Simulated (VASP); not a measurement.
Wanted: the native input for a VASP 6.6.1 run.

| Item | Value |
| --- | --- |
| Task | single point |
| Functional | HSE06 |
| Potentials or basis | VASP PAW PBE potentials, release 64 (Zn, Se) |
| Cutoff | 520 eV |
| k mesh | 6 × 6 × 6 |
| Occupations | gaussian, width 0.02 eV |
| Spin | no spin polarisation |
| Dipole correction | no |
| Grid for exact exchange (PRECFOCK) | Normal |
| Further INCAR settings | ALGO = Normal; EDIFF = 1e-06; NBANDS = 16 |
| Share of exact exchange | 0.25 |
| Screening parameter | 0.2079 1/Å |

Crystal: ZnSe.

```
Zn Se
1.0
     0.00000    2.86614    2.86614
     2.86614    0.00000    2.86614
     2.86614    2.86614    0.00000
Zn Se
1 1
Cartesian
  0.0000 0.0000 0.0000
  4.2992 4.2992 4.2992
```

One way to write it, as run:

POSCAR

```
ZnSe
1.0
    0.0000000000      2.8661434335      2.8661434335
    2.8661434335      0.0000000000      2.8661434335
    2.8661434335      2.8661434335      0.0000000000
Zn Se
1 1
Direct
    0.0000000000      0.0000000000      0.0000000000
    0.7500000000      0.7500000000      0.7500000000
```

INCAR.step1

```
PREC     = Accurate       # precision mode
ENCUT    = 520            # plane-wave cutoff, eV
EDIFF    = 1E-5           # SCF threshold, eV
ISMEAR   = 0              # smearing method
SIGMA    = 0.02           # smearing width, eV
LREAL    = F              # projectors in reciprocal space
LASPH    = T              # aspherical terms in the spheres
NELM     = 100            # most SCF steps
ALGO     = Normal         # electronic algorithm
ISIF     = 2              # what is computed and relaxed
LWAVE    = T              # write WAVECAR
LCHARG   = F              # write CHGCAR
GGA      = PE             # functional
NBANDS   = 16             # bands
```

INCAR.step2

```
PREC     = Accurate       # precision mode
ENCUT    = 520            # plane-wave cutoff, eV
EDIFF    = 1E-6           # SCF threshold, eV
ISMEAR   = 0              # smearing method
SIGMA    = 0.02           # smearing width, eV
LREAL    = F              # projectors in reciprocal space
LASPH    = T              # aspherical terms in the spheres
NELM     = 100            # most SCF steps
ALGO     = Normal         # electronic algorithm
ISIF     = 2              # what is computed and relaxed
LWAVE    = F              # write WAVECAR
LCHARG   = F              # write CHGCAR
GGA      = PE             # functional
LHFCALC  = T              # exact exchange
HFSCREEN = 0.2079         # screening, 1/A
PRECFOCK = Normal       
ISTART   = 1            
NBANDS   = 16             # bands
```

KPOINTS

```
Automatic mesh
0
Gamma
  6 6 6
```

Potentials or basis: VASP PAW PBE potentials, release 64 (Zn, Se).

Launch:

```bash
$ cat potpaw_PBE.64/Zn/POTCAR potpaw_PBE.64/Se/POTCAR > POTCAR
$ cp INCAR.step1 INCAR
$ mpirun -np 1 vasp_std > vasp.out
$ cp INCAR.step2 INCAR
$ mpirun -np 1 vasp_std > vasp.out
```

It gave:

The pressure is -1.0 GPa and the band gap on the k mesh is 2.25 eV.

Caveat: the PAW data sets were made with another functional, which shifts forces and pressure a little.

Run time: 59 min on 1 thread of AMD EPYC 7R13 Processor (Zen 3), with other jobs on the host, peak memory 0.27 GiB.
